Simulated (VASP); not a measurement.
GdO: single point with PBE+U

The system is GdO.

```
CELL_PARAMETERS angstrom
3.03252 0.00000 0.00000
0.00000 3.03252 0.00000
0.00000 0.00000 3.03252
ATOMIC_POSITIONS crystal
Gd 0.00000 0.00000 0.00000
O 0.50000 0.50000 0.50000
```

```json
{
 "Program": "VASP 6.6.1",
 "Task": "single point",
 "Functional": "PBE",
 "Potentials or basis": "VASP PAW PBE potentials, release 64 (Gd, O)",
 "Cutoff": "600 eV",
 "k mesh": "6 × 6 × 6",
 "Occupations": "gaussian, width 0.05 eV",
 "Spin": "collinear spin, ferromagnetic start",
 "Starting moments": "[7.89, 0.0] μB",
 "Hubbard terms": "Gd f U = 6.0 eV",
 "Dipole correction": "no",
 "Further INCAR settings": "ALGO = Normal; EDIFF = 1e-06; NBANDS = 23"
}
```

```json
{"Pressure": "-0.2 GPa", "Net moment": "7.54 μB per cell", "Site moments": "Gd +7.14; O -0.05 μB", "Valence electrons inside the program's atomic spheres": "Gd 15.36; O 4.95"}
```

Levels at points of the mesh, in eV from the Fermi level:
Spin up:
| k point | band 14 | band 15 | band 16 | band 17 | band 18 | band 19 |
| --- | --- | --- | --- | --- | --- | --- |
| (0.00, 0.00, 0.00) | -4.11 | -4.11 | -2.95 | -2.95 | -0.16 | 5.61 |
| (0.50, 0.00, 0.00) | -5.00 | -5.00 | -1.91 | 2.52 | 4.53 | 4.53 |
| (0.50, 0.50, 0.00) | -5.42 | -3.95 | -1.50 | -0.38 | 2.43 | 2.43 |
| (0.50, 0.50, 0.50) | -7.65 | -7.65 | 3.79 | 3.79 | 3.79 | 8.56 |
Spin down:
```csv
k point,band 4,band 5,band 6,band 7,band 8,band 9,band 10,band 11,band 12,band 13
"(0.00, 0.00, 0.00)",-20.62,-20.10,-4.26,-4.26,-4.26,-1.55,-1.55,0.96,2.41,2.41
"(0.50, 0.00, 0.00)",-20.38,-18.40,-7.41,-4.95,-4.95,-0.33,1.92,2.26,2.48,2.48
"(0.50, 0.50, 0.00)",-20.20,-19.69,-5.39,-5.39,-4.29,0.02,0.52,2.33,2.33,2.62
"(0.50, 0.50, 0.50)",-21.88,-19.25,-7.44,-7.44,-7.44,2.47,2.47,2.47,2.52,2.75
```

Eigenvalues of the final occupation matrices:
| site | spin | trace | eigenvalues |
| --- | --- | --- | --- |
| site 1 f | 1 | 6.94 | 0.99 0.99 0.99 0.99 0.99 0.99 1.00 |
| site 1 f | 2 | 0.03 | 0.00 0.00 0.00 0.00 0.00 0.00 0.01 |

It took 18 s on 1 thread of Intel Xeon 8481C (shared host), peak memory 0.17 GiB.

Caveat: spin-orbit coupling is left out, which moves the levels of the heavy elements; a cell with one magnetic atom can't hold antiferromagnetic order, which such compounds often take. The state reached can hang on the start; a lower one may exist.
